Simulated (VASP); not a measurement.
# MgSe (Fm-3m) in VASP: a series of runs

MgSe is run at these levels: BLYP, r2SCAN; tasks: single point.

Everything below comes from runs of VASP 6.6.1. Logs are shortened: lines on timing, memory, paths and dates and some standing lists are left out, and cuts for length are marked.

## (1) The cell of the first run

The structure is cubic, space group Fm-3m (No. 225). The conventional cell has a = 5.654 Å, b = 5.654 Å, c = 5.654 Å, α = 90.00°, β = 90.00°, γ = 90.00°. Mg (site symmetry m-3m) has 6 Se at 2.83 Å within 3.7 Å. Within 3.7 Å of Se (site symmetry m-3m) lie 6 Mg at 2.83 Å.

## (2) Single point, BLYP (22.60 Å³/atom)

INCAR

```
SYSTEM = MgSe
PREC = Accurate
ENCUT = 600
EDIFF = 1E-6
ISMEAR = 0
SIGMA = 0.05
LREAL = .FALSE.
LASPH = .TRUE.
NELM = 120
ALGO = Normal
ISIF = 2
LWAVE = .FALSE.
LCHARG = .FALSE.
GGA = B5
ALDAX = 1.0
AGGAX = 1.0
AGGAC = 1.0
ALDAC = 0.0
NBANDS = 11
GGA_COMPAT = .FALSE.
```

KPOINTS

```
Automatic mesh
0
G
  8 8 8
  0 0 0
```

POSCAR

```
MgSe
1.0
    0.0000000000      2.8270916277      2.8270916277
    2.8270916277      0.0000000000      2.8270916277
    2.8270916277      2.8270916277      0.0000000000
Mg Se
1 1
Direct
    0.0000000000      0.0000000000      0.0000000000
    0.5000000000      0.5000000000      0.5000000000
```

Potentials or basis: VASP PAW PBE potentials, release 64 (Mg, Se).

On the command line:

```bash
cat potpaw_PBE.64/Mg/POTCAR potpaw_PBE.64/Se/POTCAR > POTCAR
mpirun -np 1 vasp_std > vasp.out
```

OUTCAR:

```text
SYSTEM = MgSe
   PREC = Accurate
   ENCUT = 600
   EDIFF = 1E-6
   ISMEAR = 0
   LREAL = .FALSE.
   LASPH = .TRUE.
   NELM = 120
   ISIF = 2
   GGA = B5

 ion  position               nearest neighbor table
   1  0.000  0.000  0.000-   2 2.83   2 2.83   2 2.83   2 2.83   2 2.83   2 2.83
   2  0.500  0.500  0.500-   1 2.83   1 2.83   1 2.83   1 2.83   1 2.83   1 2.83

  LATTYP: Found a face centered cubic cell.
 ALAT       =     5.6541832554

  Lattice vectors:

 A1 = (   0.0000000000,   2.8270916277,   2.8270916277)
 A2 = (   2.8270916277,   0.0000000000,   2.8270916277)
 A3 = (   2.8270916277,   2.8270916277,   0.0000000000)

Analysis of symmetry for initial positions (statically):
=====================================================================
 Subroutine PRICEL returns:
 Original cell was already a primitive cell.

 Routine SETGRP: Setting up the symmetry group for a
 face centered cubic supercell.

 Subroutine GETGRP returns: Found 48 space group operations
 (whereof 48 operations were pure point group operations)
 out of a pool of 48 trial point group operations.

The static configuration has the point symmetry O_h .

Analysis of symmetry for dynamics (positions and initial velocities):
=====================================================================
 Subroutine PRICEL returns:
 Original cell was already a primitive cell.

 Routine SETGRP: Setting up the symmetry group for a
 face centered cubic supercell.

 Subroutine GETGRP returns: Found 48 space group operations
 (whereof 48 operations were pure point group operations)
 out of a pool of 48 trial point group operations.

The dynamic configuration has the point symmetry O_h .

 Subroutine INISYM returns: Found 48 space group operations
 (whereof 48 operations are pure point group operations),
 and found     1 'primitive' translations

----------------------------------------------------------------------------------------

                                     Primitive cell

  volume of cell :      45.1908

  direct lattice vectors                    reciprocal lattice vectors
     0.000000000  2.827091628  2.827091628    -0.176860203  0.176860203  0.176860203
     2.827091628  0.000000000  2.827091628     0.176860203 -0.176860203  0.176860203
     2.827091628  2.827091628  0.000000000     0.176860203  0.176860203 -0.176860203

  length of vectors
     3.998111322  3.998111322  3.998111322     0.306330858  0.306330858  0.306330858

  position of ions in fractional coordinates (direct lattice)
     0.000000000  0.000000000  0.000000000
     0.500000000  0.500000000  0.500000000

[... 85 lines left out ...]
   TEBEG  =    0.0;   TEEND  =   0.0 temperature during run
   PSTRESS=    0.0 pullay stress
   NELECT =       8.0000    total number of electrons
   NUPDOWN=      -1.0000    fix difference up-down
   EMIN   =  10.00;   EMAX   =-10.00  energy-range for DOS
   EFERMI =   0.00;   METHOD = LEGACY
   ISMEAR =     0;   SIGMA  =   0.05  broadening in eV -4-tet -1-fermi 0-gaus
   EFERMI_NEDOS =   21; number of points for ismear=-14 and -15
   IALGO  =     38    algorithm
   IMIX   =      4    mixing-type and parameters
     AMIX     =   0.40;   BMIX     =  1.00
     AMIX_MAG =   1.60;   BMIX_MAG =  1.00
  volume/ion in A,a.u.               =      22.60       152.48
  Fermi-wavevector in a.u.,A,eV,Ry     =   0.919225  1.737083 11.496566  0.844974
  Thomas-Fermi vector in A             =   2.044394
   LORBIT       =      0    0 simple, 1 ext, 2 COOP (PROOUT), +10 PAW based schemes
   GGA     = B5    functional components
   LHFCALC =     F    Hartree Fock is set to
   AEXX    =    0.0000 exact exchange contribution
   IVDW    =     0    specifies the selected vdW correction
   LEPSILON=     F    determine dielectric tensor
   LRPA    =     F    only Hartree local field effects (RPA)
 non-spin polarized calculation
 Gauss-broadening in eV      SIGMA  =   0.05
  energy-cutoff  :      600.00
  volume of cell :       45.19
 maximum number of plane-waves:      1540
   NGX = 15   NGY = 15   NGZ = 15

 number of electron       7.9999999 magnetization

 Free energy of the ion-electron system (eV)
  ---------------------------------------------------
  ext. energy  EPLUGINS =         0.00000000
  ---------------------------------------------------
  free energy    TOTEN  =        -6.41147918 eV

  energy without entropy =       -6.41147918  energy(sigma->0) =       -6.41147918

 E-fermi :   3.0304     XC(G=0):  -8.4781

 val. band max:        2.7398207811   @ k =   0.0000   0.0000   0.0000
 cond. band min:       4.3912501904   @ k =   0.5000   0.5000   0.0000
 fundamental gap:      1.6514294093
 Fermi energy:         3.0303909882

 k-point     1 :       0.0000    0.0000    0.0000
  band No.  band energies     occupation
      1      -9.6057      2.00000
      2       2.7398      2.00000
      3       2.7398      2.00000
      4       2.7398      2.00000
      5       4.8041      0.00000
      6      10.3865      0.00000
      7      10.3865      0.00000
      8      10.3865      0.00000
      9      12.5663      0.00000
     10      12.5663      0.00000
     11      13.3320      0.00000
[... 309 lines left out ...]
 k-point    24 :      -0.3750    0.2500    0.1250
  band No.  band energies     occupation
      1      -8.6238      2.00000
      2      -1.0665      2.00000
      3       0.9203      2.00000
      4       1.7565      2.00000
      5       7.2416      0.00000
      6       8.1570      0.00000
      7      10.2334      0.00000
      8      11.4551      0.00000
      9      13.5854      0.00000
     10      13.8483      0.00000
     11      16.5451      0.00000

 [... further k-points ...]

------------------------ aborting loop because EDIFF is reached ----------------------------------------

  FORCE on cell =-STRESS in cart. coord.  units (eV):
  Direction    XX          YY          ZZ          XY          YZ          ZX
  --------------------------------------------------------------------------------------
  -------------------------------------------------------------------------------------
  Total       -0.5722464     -0.5722464     -0.5722464      0.0000000      0.0000000      0.0000000
  in kB      -20.2882233    -20.2882233    -20.2882233      0.0000000      0.0000000      0.0000000
  external PRESSURE =     -20.2882233 kB  Pullay stress =       0.0000000 kB

 VOLUME and BASIS-vectors are now :
 -----------------------------------------------------------------------------
  energy-cutoff  :      600.00
  volume of cell :       45.19
      direct lattice vectors                 reciprocal lattice vectors
     0.000000000  2.827091628  2.827091628    -0.176860203  0.176860203  0.176860203
     2.827091628  0.000000000  2.827091628     0.176860203 -0.176860203  0.176860203
     2.827091628  2.827091628  0.000000000     0.176860203  0.176860203 -0.176860203

 POSITION                                       TOTAL-FORCE (eV/Angst)
 -----------------------------------------------------------------------------------
      0.00000      0.00000      0.00000         0.000000      0.000000      0.000000
      2.82709      2.82709      2.82709         0.000000     -0.000000      0.000000
 -----------------------------------------------------------------------------------
    total drift:                               -0.000000     -0.000000      0.000000

  FREE ENERGIE OF THE ION-ELECTRON SYSTEM (eV)
  ---------------------------------------------------
  free  energy   TOTEN  =        -6.4114791772 eV

  energy  without entropy=       -6.4114791772  energy(sigma->0) =       -6.41147918
```

Run time: 37 s. Hardware: 1 thread of Intel Xeon 8259CL, shared host; peak memory 0.18 GiB.

What came out:

* Free energy: -6.4115 eV
* Pressure: -2.0 GPa
* Band gap on the k mesh: 1.65 eV (least direct gap 2.06 eV)

Caveat: the PAW data sets were made with another functional, which shifts forces and pressure a little.

## (3) Single point, r2SCAN (19.66 Å³/atom)

This run uses another cell than the first one, of 19.66 Å³/atom.

POSCAR

```
MgSe
1.0
    0.0000000000      2.6991216396      2.6991216396
    2.6991216396      0.0000000000      2.6991216396
    2.6991216396      2.6991216396      0.0000000000
Mg Se
1 1
Direct
    0.0000000000      0.0000000000      0.0000000000
    0.5000000000      0.5000000000      0.5000000000
```

INCAR.step1

```
SYSTEM = MgSe
ALGO = Normal
EDIFF = 1E-5
ENCUT = 660
GGA = PE
GGA_COMPAT = .FALSE.
ISMEAR = 0
LASPH = .TRUE.
LCHARG = .FALSE.
LREAL = .FALSE.
LWAVE = .TRUE.
NBANDS = 11
NELM = 120
PREC = Accurate
SIGMA = 0.05
```

INCAR.step2

```
SYSTEM = MgSe
ALGO = Normal
EDIFF = 1E-6
ENCUT = 660
GGA_COMPAT = .FALSE.
ISIF = 2
ISMEAR = 0
ISTART = 1
LASPH = .TRUE.
LCHARG = .TRUE.
LELF = .TRUE.
LMIXTAU = .TRUE.
LREAL = .FALSE.
LVHAR = .TRUE.
LWAVE = .FALSE.
METAGGA = R2SCAN
NBANDS = 11
NELM = 120
PREC = Accurate
SIGMA = 0.05
```

KPOINTS

```
k-points
0
G
  8 8 8
  0 0 0
```

Potentials or basis: VASP PAW PBE potentials, release 64 (Mg, Se).

On the command line:

```bash
cat potpaw_PBE.64/Mg/POTCAR potpaw_PBE.64/Se/POTCAR > POTCAR
cp INCAR.step1 INCAR
mpirun -np 1 vasp_std > vasp.out
cp INCAR.step2 INCAR
mpirun -np 1 vasp_std > vasp.out
```

It took 2.5 min on 1 thread of Intel Xeon 8259CL, shared host; peak memory 0.2 GiB.

Results (log left out):

| Property | Result |
| --- | --- |
| Free energy | -21.3700 eV |
| Pressure | 2.6 GPa |
| Band gap on the k mesh | 2.51 eV (least direct gap 3.71 eV) |

Levels at points of the mesh, in eV from the valence-band top:
| k point | band 2 | band 3 | band 4 | band 5 | band 6 | band 7 |
| --- | --- | --- | --- | --- | --- | --- |
| (0.00, 0.00, 0.00) | 0.00 | 0.00 | 0.00 | 3.71 | 8.01 | 8.01 |
| (0.50, 0.00, 0.00) | -5.14 | -0.65 | -0.65 | 4.56 | 6.75 | 6.75 |
| (0.50, 0.50, 0.00) | -4.49 | -1.90 | -1.90 | 2.51 | 4.44 | 13.16 |

Caveat: the PAW data sets were made with another functional, which shifts forces and pressure a little.
